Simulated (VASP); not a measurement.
Write the native input for VASP 6.6.1 that does the following.

- Task: single point
- Functional: LDA
- Potentials or basis: VASP PAW LDA potentials, release 64 (I)
- Cutoff: 400 eV
- k mesh: 1 × 1 × 1
- Occupations: methfessel-paxton, width 0.05 eV
- Spin: no spin polarisation
- Dipole correction: no
- Further INCAR settings: ALGO = Normal; EDIFF = 1e-06; NBANDS = 38

The structure of I lies in POSCAR:

```
I
1.0
    0.0000000000      4.7976740000      7.9295470000
    4.4460920000      0.0000000000      7.9295470000
    4.4460920000      4.7976740000      0.0000000000
I
8
Direct
    0.0039114827     -0.0029381611     -0.0034539694
   -0.0017035230      0.0036086759      0.4961870998
    0.0036066331      0.4985943123     -0.0018580774
   -0.0005175469      0.5017510978      0.5015574258
    0.5041074376     -0.0069950553      0.0031321122
    0.5006209226     -0.0014289763      0.5015036486
    0.4985700565      0.5006973670      0.0004663516
    0.4961836217      0.5031762408      0.5018447979
```

One way to write it, as run:

INCAR

```
  PREC = Accurate
  ENCUT = 400
  EDIFF = 1E-6
  ISMEAR = 1
  SIGMA = 0.05
  LREAL = False
  LASPH = True
  NELM = 120
  ALGO = Normal
  ISIF = 2
  LWAVE = False
  LCHARG = False
  NBANDS = 38
  GGA_COMPAT = False
```

KPOINTS

```
Automatic mesh
0
Gamma
  1 1 1
```

Potentials or basis: VASP PAW LDA potentials, release 64 (I).

Run with:

```sh
$ cat potpaw_LDA.64/I/POTCAR > POTCAR
$ mpirun -np 1 vasp_gam > vasp.out
```

Results of the run:

```
Pressure      : 3.6 GPa
Largest force : 0.156 eV/Å
```

Caveat: the k points lie up to 1.04 Å⁻¹ apart, too coarse for converged energies, forces and pressures.

It took 12 s on 1 thread of AMD EPYC 7R13 Processor (Zen 3) (shared host), peak memory 0.25 GiB.
